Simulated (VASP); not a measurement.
A run of VASP 6.6.1 is set up as follows.

INCAR

```
  PREC = Accurate
  ENCUT = 520
  EDIFF = 1E-6
  ISMEAR = -1
  SIGMA = 0.05
  LREAL = False
  LASPH = True
  NELM = 100
  ALGO = Normal
  ISIF = 2
  LWAVE = False
  LCHARG = False
  GGA = PS
  NBANDS = 30
```

KPOINTS

```
regular mesh
0
Gamma
  5 5 5
```

File POSCAR:

```
CsPbCl3
1.0
    4.8492255245      0.0000000000      0.0000000000
    0.0000000000      4.8492255245      0.0000000000
    0.0000000000      0.0000000000      4.8492255245
Pb Cs Cl
1 1 3
Direct
    0.5000000000      0.5000000000      0.5000000000
    0.0000000000      0.0000000000      0.0000000000
    0.5000000000      0.0000000000      0.5000000000
    0.0000000000      0.5000000000      0.5000000000
    0.5000000000      0.5000000000      0.0000000000
```

Potentials or basis: VASP PAW PBE potentials, release 64 (Pb_d, Cs_sv, Cl).

Command:

```console
$ cat potpaw_PBE.64/Pb_d/POTCAR potpaw_PBE.64/Cs_sv/POTCAR potpaw_PBE.64/Cl/POTCAR > POTCAR
$ mpirun -np 1 vasp_std > vasp.out
```

Task: What does it give for the pressure?

Result: 30.1 GPa.

Task: Estimate the band gap on the k mesh.

Result: 1.58 eV.

Caveat: the cell stands under pressure; the PAW data sets were made with another functional, which shifts forces and pressure a little; spin-orbit coupling is left out, which moves the levels of the heavy elements; an odd mesh through Γ misses points on the zone boundary, where band edges can lie.

The PBEsol single point behind this (5 atoms in its input) took 40 s on one MPI rank of AMD EPYC 7R43 (Zen 3). The host was shared with other jobs, which can slow a run.
